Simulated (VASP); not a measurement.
# F (Fm-3m) in VASP: a series of runs

F is run at these levels: PBEsol; tasks: single point, relaxation of cell and atoms.

Program: VASP 6.6.1. These are calculated values, not measurements. Logs are shortened: lines on timing, memory, paths and dates and some standing lists are left out, and cuts for length are marked.

## Step 1: The cell of the first run

The structure is cubic, space group Fm-3m (No. 225). The conventional cell has a = 3.321 Å, b = 3.321 Å, c = 3.321 Å, α = 90.00°, β = 90.00°, γ = 90.00°. Within 3.1 Å of F (site symmetry m-3m) lie 12 F at 2.35 Å.

## Step 2: Single point, PBEsol

INCAR

```
PREC = Accurate
ENCUT = 520
EDIFF = 1E-7
ISMEAR = 0
SIGMA = 0.1
LREAL = F
LASPH = T
NELM = 80
ALGO = Normal
ISIF = 2
LWAVE = F
LCHARG = F
GGA = PS
NBANDS = 10
```

KPOINTS

```
regular mesh
0
Gamma
  28 28 28
```

POSCAR

```
F
1.0
    0.0000000000      1.6607025813      1.6607025813
    1.6607025813      0.0000000000      1.6607025813
    1.6607025813      1.6607025813      0.0000000000
F
1
Direct
    0.0000000000      0.0000000000      0.0000000000
```

Potentials or basis: VASP PAW PBE potentials, release 64 (F).

On the command line:

```sh
> cat potpaw_PBE.64/F/POTCAR > POTCAR
> mpirun -np 1 vasp_std > vasp.out
```

OUTCAR:

```text
PREC = Accurate
   ENCUT = 520
   EDIFF = 1E-7
   ISMEAR = 0
   LREAL = F
   LASPH = T
   NELM = 80
   ISIF = 2
   GGA = PS

 ion  position               nearest neighbor table
   1  0.000  0.000  0.000-

  LATTYP: Found a face centered cubic cell.
 ALAT       =     3.3214051626

  Lattice vectors:

 A1 = (   0.0000000000,   1.6607025813,   1.6607025813)
 A2 = (   1.6607025813,   0.0000000000,   1.6607025813)
 A3 = (   1.6607025813,   1.6607025813,   0.0000000000)

Analysis of symmetry for initial positions (statically):
=====================================================================
 Subroutine PRICEL returns:
 Original cell was already a primitive cell.

 Routine SETGRP: Setting up the symmetry group for a
 face centered cubic supercell.

 Subroutine GETGRP returns: Found 48 space group operations
 (whereof 48 operations were pure point group operations)
 out of a pool of 48 trial point group operations.

The static configuration has the point symmetry O_h .

Analysis of symmetry for dynamics (positions and initial velocities):
=====================================================================
 Subroutine PRICEL returns:
 Original cell was already a primitive cell.

 Routine SETGRP: Setting up the symmetry group for a
 face centered cubic supercell.

 Subroutine GETGRP returns: Found 48 space group operations
 (whereof 48 operations were pure point group operations)
 out of a pool of 48 trial point group operations.

The dynamic configuration has the point symmetry O_h .

 Subroutine INISYM returns: Found 48 space group operations
 (whereof 48 operations are pure point group operations),
 and found     1 'primitive' translations

----------------------------------------------------------------------------------------

                                     Primitive cell

  volume of cell :       9.1602

  direct lattice vectors                    reciprocal lattice vectors
     0.000000000  1.660702581  1.660702581    -0.301077391  0.301077391  0.301077391
     1.660702581  0.000000000  1.660702581     0.301077391 -0.301077391  0.301077391
     1.660702581  1.660702581  0.000000000     0.301077391  0.301077391 -0.301077391

  length of vectors
     2.348588114  2.348588114  2.348588114     0.521481338  0.521481338  0.521481338

  position of ions in fractional coordinates (direct lattice)
     0.000000000  0.000000000  0.000000000

  ion indices of the primitive-cell ions
   primitive index   ion index
                 1           1

----------------------------------------------------------------------------------------

 KPOINTS: regular mesh

Automatic generation of k-mesh.
 Grid dimensions read from file:
 generate k-points for:   28   28   28

 Generating k-lattice:

  Cartesian coordinates                     Fractional coordinates (reciprocal lattice)
    -0.010752764  0.010752764  0.010752764     0.035714286  0.000000000  0.000000000
     0.010752764 -0.010752764  0.010752764     0.000000000  0.035714286  0.000000000
     0.010752764  0.010752764 -0.010752764     0.000000000  0.000000000  0.035714286

  Length of vectors
     0.018624333  0.018624333  0.018624333

  Shift w.r.t. Gamma in fractional coordinates (k-lattice)
     0.000000000  0.000000000  0.000000000

 Subroutine IBZKPT returns following result:
 ===========================================

 Found    624 irreducible k-points:

 Following reciprocal coordinates:
            Coordinates               Weight
  0.000000  0.000000  0.000000      1.000000
  0.035714  0.000000  0.000000      8.000000
  0.071429  0.000000  0.000000      8.000000
  0.107143  0.000000  0.000000      8.000000
  0.142857  0.000000  0.000000      8.000000
  0.178571  0.000000  0.000000      8.000000
[... 16 lines left out ...]
  0.285714  0.035714  0.000000     24.000000
  0.321429  0.035714  0.000000     24.000000
 [... further k-points ...]
   k-points           NKPTS =    624   k-points in BZ     NKDIM =    624   number of bands    NBANDS=     10
   number of dos      NEDOS =    301   number of ions     NIONS =      1
   total plane-waves  NPLWV =   5832
   dimension x,y,z NGX =    18 NGY =   18 NGZ =   18
   dimension x,y,z NGXF=    36 NGYF=   36 NGZF=   36
   ions per type =               1
   NGX,Y,Z   is equivalent  to a cutoff of  12.74, 12.74, 12.74 a.u.
   NGXF,Y,Z  is equivalent  to a cutoff of  25.48, 25.48, 25.48 a.u.
 SYSTEM =  unknown system
   PREC   = accura    normal or accurate (medium, high low for compatibility)
   ISTART =      0    job   : 0-new  1-cont  2-samecut
   ICHARG =      2    charge: 1-file 2-atom 10-const
   ISPIN  =      1    spin polarized calculation?
   LNONCOLLINEAR =      F non collinear calculations
   LSORBIT =      F    spin-orbit coupling
   LASPH  =      T    aspherical Exc in radial PAW
   ENCUT  =  520.0 eV  38.22 Ry    6.18 a.u.   4.37  4.37  4.37*2*pi/ulx,y,z
   NELM   =     80;   NELMIN=  2; NELMDL= -5     # of ELM steps
   EDIFF  = 0.1E-06   stopping-criterion for ELM
   LREAL  =      F    real-space projection
   EDIFFG = 0.1E-05   stopping-criterion for IOM
   NSW    =      0    number of steps for IOM
   IBRION =     -1    ionic relax: 0-MD 1-quasi-New 2-CG
   NFREE  =      0    steps in history (QN), initial steepest desc. (CG)
   ISIF   =      2    stress and relaxation
   ISYM   =      2    0-nonsym 1-usesym 2-fastsym
   POTIM  = 0.5000    time-step for ionic-motion
   TEBEG  =    0.0;   TEEND  =   0.0 temperature during run
   PSTRESS=    0.0 pullay stress
   NELECT =       7.0000    total number of electrons
   NUPDOWN=      -1.0000    fix difference up-down
   EMIN   =  10.00;   EMAX   =-10.00  energy-range for DOS
   EFERMI =   0.00;   METHOD = LEGACY
   ISMEAR =     0;   SIGMA  =   0.10  broadening in eV -4-tet -1-fermi 0-gaus
   EFERMI_NEDOS =   21; number of points for ismear=-14 and -15
   IALGO  =     38    algorithm
   IMIX   =      4    mixing-type and parameters
     AMIX     =   0.40;   BMIX     =  1.00
     AMIX_MAG =   1.60;   BMIX_MAG =  1.00
  volume/ion in A,a.u.               =       9.16        61.82
  Fermi-wavevector in a.u.,A,eV,Ry     =   1.496715  2.828380 30.479152  2.240154
  Thomas-Fermi vector in A             =   2.608695
   LORBIT       =      0    0 simple, 1 ext, 2 COOP (PROOUT), +10 PAW based schemes
   GGA     = PS    functional components
   LHFCALC =     F    Hartree Fock is set to
   AEXX    =    0.0000 exact exchange contribution
   IVDW    =     0    specifies the selected vdW correction
   LEPSILON=     F    determine dielectric tensor
   LRPA    =     F    only Hartree local field effects (RPA)
 non-spin polarized calculation
 Gauss-broadening in eV      SIGMA  =   0.10
  energy-cutoff  :      520.00
  volume of cell :        9.16
 maximum number of plane-waves:       262
 NGX is ok and might be reduce to    18

 number of electron       7.0000000 magnetization

 Free energy of the ion-electron system (eV)
  ---------------------------------------------------
  ext. energy  EPLUGINS =         0.00000000
  ---------------------------------------------------
  free energy    TOTEN  =        -0.93024023 eV

  energy without entropy =       -0.91824370  energy(sigma->0) =       -0.92424197

 E-fermi :  -2.6422     XC(G=0): -11.1878

 val. band max:       -2.6427970777   @ k =   0.2857   0.1429   0.0714
 cond. band min:      -2.6418413225   @ k =   0.4643   0.1786   0.0714
 fundamental gap:      0.0009557552
 Fermi energy:        -2.6421617927

 k-point     1 :       0.0000    0.0000    0.0000
  band No.  band energies     occupation
      1     -24.8558      2.00000
      2      -2.0092      0.00000
      3      -2.0091      0.00000
      4      -2.0091      0.00000
      5      11.7751      0.00000
      6      33.5540      0.00000
      7      33.5540      0.00000
      8      33.5540      0.00000
      9      37.5505      0.00000
     10      44.5465      0.00000

 k-point     2 :       0.0357    0.0000    0.0000
  band No.  band energies     occupation
      1     -24.8344      2.00000
      2      -2.0841      0.00000
      3      -2.0154      0.00000
      4      -2.0154      0.00000
      5      11.8522      0.00000
      6      32.9246      0.00000
      7      33.5832      0.00000
      8      33.5832      0.00000
      9      38.1919      0.00000
     10      43.2206      0.00000

 k-point     3 :       0.0714    0.0000    0.0000
  band No.  band energies     occupation
      1     -24.7707      2.00000
      2      -2.3024      0.00000
      3      -2.0339      0.00000
      4      -2.0338      0.00000
      5      12.0773      0.00000
      6      31.6480      0.00000
      7      33.6604      0.00000
      8      33.6604      0.00000
      9      39.3850      0.00000
     10      42.0486      0.00000

 k-point     4 :       0.1071    0.0000    0.0000
  band No.  band energies     occupation
      1     -24.6665      2.00000
      2      -2.6459      1.04244
      3      -2.0634      0.00000
      4      -2.0634      0.00000
      5      12.4335      0.00000
      6      30.2458      0.00000
      7      33.7534      0.00000
      8      33.7534      0.00000
      9      40.0401      0.00000
     10      41.0822      0.00000
[... 222 lines left out ...]
 k-point    22 :       0.2500    0.0357    0.0000
  band No.  band energies     occupation
      1     -23.9913      2.00000
      2      -4.5514      2.00000
      3      -2.2973      0.00000
      4      -2.2218      0.00000
      5      14.5001      0.00000
      6      25.5547      0.00000
      7      32.9823      0.00000
      8      33.1726      0.00000
      9      38.3564      0.00000
     10      39.1527      0.00000

 k-point    23 :       0.2857    0.0357    0.0000
  band No.  band energies     occupation
      1     -23.7659      2.00000
      2      -5.1171      2.00000
      3      -2.3497      0.00004
      4      -2.2776      0.00000
      5      15.1379      0.00000
      6      24.4951      0.00000
      7      32.4940      0.00000
      8      32.8421      0.00000
      9      37.8847      0.00000
     10      39.7463      0.00000

 k-point    24 :       0.3214    0.0357    0.0000
  band No.  band energies     occupation
      1     -23.5389      2.00000
      2      -5.6577      2.00000
      3      -2.3972      0.00053
      4      -2.3337      0.00001
      5      15.7803      0.00000
      6      23.5221      0.00000
      7      32.0244      0.00000
      8      32.4795      0.00000
      9      37.4336      0.00000
     10      40.6241      0.00000

 [... further k-points ...]

------------------------ aborting loop because EDIFF is reached ----------------------------------------

  FORCE on cell =-STRESS in cart. coord.  units (eV):
  Direction    XX          YY          ZZ          XY          YZ          ZX
  --------------------------------------------------------------------------------------
  -------------------------------------------------------------------------------------
  Total       -0.0487537     -0.0487537     -0.0487537     -0.0000000      0.0000000     -0.0000000
  in kB       -8.5273212     -8.5273212     -8.5273212     -0.0000000      0.0000000     -0.0000000
  external PRESSURE =      -8.5273212 kB  Pullay stress =       0.0000000 kB

 VOLUME and BASIS-vectors are now :
 -----------------------------------------------------------------------------
  energy-cutoff  :      520.00
  volume of cell :        9.16
      direct lattice vectors                 reciprocal lattice vectors
     0.000000000  1.660702581  1.660702581    -0.301077391  0.301077391  0.301077391
     1.660702581  0.000000000  1.660702581     0.301077391 -0.301077391  0.301077391
     1.660702581  1.660702581  0.000000000     0.301077391  0.301077391 -0.301077391

 POSITION                                       TOTAL-FORCE (eV/Angst)
 -----------------------------------------------------------------------------------
      0.00000      0.00000      0.00000         0.000000      0.000000     -0.000000
 -----------------------------------------------------------------------------------
    total drift:                                0.000000     -0.000000      0.000000

  FREE ENERGIE OF THE ION-ELECTRON SYSTEM (eV)
  ---------------------------------------------------
  free  energy   TOTEN  =        -0.9302402270 eV

  energy  without entropy=       -0.9182437038  energy(sigma->0) =       -0.92424197
```

It took 26 s on 1 thread of Intel Xeon Platinum 8488C (Sapphire Rapids), shared host; peak memory 0.15 GiB.

Results:

```yaml
Free_energy: -0.9302 eV
Pressure: -0.9 GPa
Band_gap_on_the_k_mesh: zero (an odd number of electrons rules out a gap without spin polarisation)
```

Levels at points of the mesh, in eV from the Fermi level:
```
           k point  band 1  band 2  band 3  band 4  band 5  band 6  band 7  band 8  band 9
(0.00, 0.00, 0.00)  -22.21    0.63    0.63    0.63   14.42   36.20   36.20   36.20   40.19
(0.50, 0.00, 0.00)  -20.17   -4.62    0.16    0.16   21.14   22.71   33.94   33.94   38.54
(0.50, 0.50, 0.00)  -19.55   -3.96   -0.90   -0.90   19.01   24.50   26.52   37.65   37.65
```

Caveat: the nearest neighbours stand farther apart than a usual bond; the PAW data sets were made with another functional, which shifts forces and pressure a little; an odd number of electrons without spin polarisation forces a metal; a magnetic or distorted state may lie lower.

## Step 3: Relaxation of cell and atoms, PBEsol

INCAR

```
  PREC = Accurate
  ENCUT = 600
  EDIFF = 1E-7
  ISMEAR = 0
  SIGMA = 0.1
  LREAL = False
  LASPH = True
  NELM = 100
  ALGO = Normal
  ISIF = 3
  LWAVE = False
  LCHARG = False
  GGA = PS
  IBRION = 2
  NSW = 100
  EDIFFG = -0.01
```

KPOINTS is that of step 2.

POSCAR

```
F
1.0
    0.0000000000      1.6616362119      1.6616362119
    1.6616362119      0.0000000000      1.6616362119
    1.6616362119      1.6616362119      0.0000000000
F
1
Direct
    0.0000000000      0.0000000000      0.0000000000
```

Potentials or basis: VASP PAW PBE potentials, release 64 (F).

On the command line:

```sh
> cat potpaw_PBE.64/F/POTCAR > POTCAR
> mpirun -np 1 vasp_std > vasp.out
```

Run time: 48 s. Hardware: 1 thread of Intel Xeon Platinum 8488C (Sapphire Rapids), shared host; peak memory 0.15 GiB.

It converged, with:

```
Free energy                           : -0.9306 eV
Relaxed volume                        : 9.08 Å³/atom
Relaxed cell                          : a = 2.342 Å, b = 2.342 Å, c = 2.342 Å, α = 60.00°, β = 60.00°, γ = 60.00°
Space group after relaxing (to 0.1 Å) : Fm-3m (No. 225)
Energy gained by relaxing             : 0.2 meV/atom
Ionic steps                           : 3
Pressure after relaxing               : 0.0 GPa
Band gap on the k mesh                : zero (an odd number of electrons rules out a gap without spin polarisation)
```

The path:
```tsv
step	energy change (eV)	largest force (eV/Å)	pressure (GPa)	volume (Å³)
1	0.0000	0.0000	-0.72	9.18
2	-0.0002	0.0000	-0.31	9.12
3	-0.0002	0.0000	-0.02	9.08
```

Final structure:
```
F
1.0
     0.00000    1.65604    1.65604
     1.65604    0.00000    1.65604
     1.65604    1.65604    0.00000
F
1
Direct
  0.00000 0.00000 0.00000
```

Levels at points of the mesh, in eV from the Fermi level:
```csv
k point,band 1,band 2,band 3,band 4,band 5,band 6,band 7
"(0.00, 0.00, 0.00)",-22.27,0.64,0.64,0.64,14.50,36.30,36.30
"(0.50, 0.00, 0.00)",-20.20,-4.68,0.16,0.16,21.21,22.81,34.03
"(0.50, 0.50, 0.00)",-19.56,-4.01,-0.91,-0.91,19.03,24.55,26.64
```

Caveat: the nearest neighbours stand farther apart than a usual bond; the PAW data sets were made with another functional, which shifts forces and pressure a little; an odd number of electrons without spin polarisation forces a metal; a magnetic or distorted state may lie lower.
